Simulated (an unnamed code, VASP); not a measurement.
## Si in VASP and in the unnamed code

```
Si
1.0
     0.00000    3.36971    5.43447
     1.62638    0.00000    5.43447
     1.62638    3.36971    0.00000
Si
4
Direct
  0.81733 0.81733 0.18267
  0.06733 0.06733 0.43267
  0.18267 0.18267 0.81733
  0.43267 0.43267 0.06733
```

Alike in both runs: task relaxation of cell and atoms; functional PBE; k mesh 6 × 6 × 6; occupations gaussian, width 0.1 eV; no spin polarisation.

|  | VASP | unnamed code |
| --- | --- | --- |
| version | VASP 6.6.1 | unnamed code |
| potentials or method | VASP PAW PBE potentials, release 64 (Si), cutoff 600 eV | scalar-relativistic, plane waves, PAW |
| valence electrons in the cell | 16 | 16 |

|  | VASP | unnamed code | unnamed code less VASP |
| --- | --- | --- | --- |
| gap on the k mesh at the Fermi level, each at its own relaxed structure (eV) | none | none | - |
| relaxed volume (Å³/atom) | 18.54 | 18.54 | -0.007 |
| relaxed cell length with the largest relative difference (Å) | 4.035 | 4.039 | +0.0041 |

A gap of «none» marks a metal or a gap that the smearing closes.

The k mesh is coarse, so the values compare programs but aren't converged. Noted on VASP's run: the volume moved by over 15 %.

How long it took:

- unnamed code: 19 s of wall time on 1 thread of an Arm Neoverse V1, started by `dft run input.yaml --threads 1 --pin off --max-ram 2560MiB --backend cpu --events-out ev --progress --plain --runs-dir out`.

Each time is that of a single run on a shared host, so it is rough. The unnamed code's time covers its whole relaxation, of 7 steps. The unnamed code was a development build. These times show the scale of the cost.
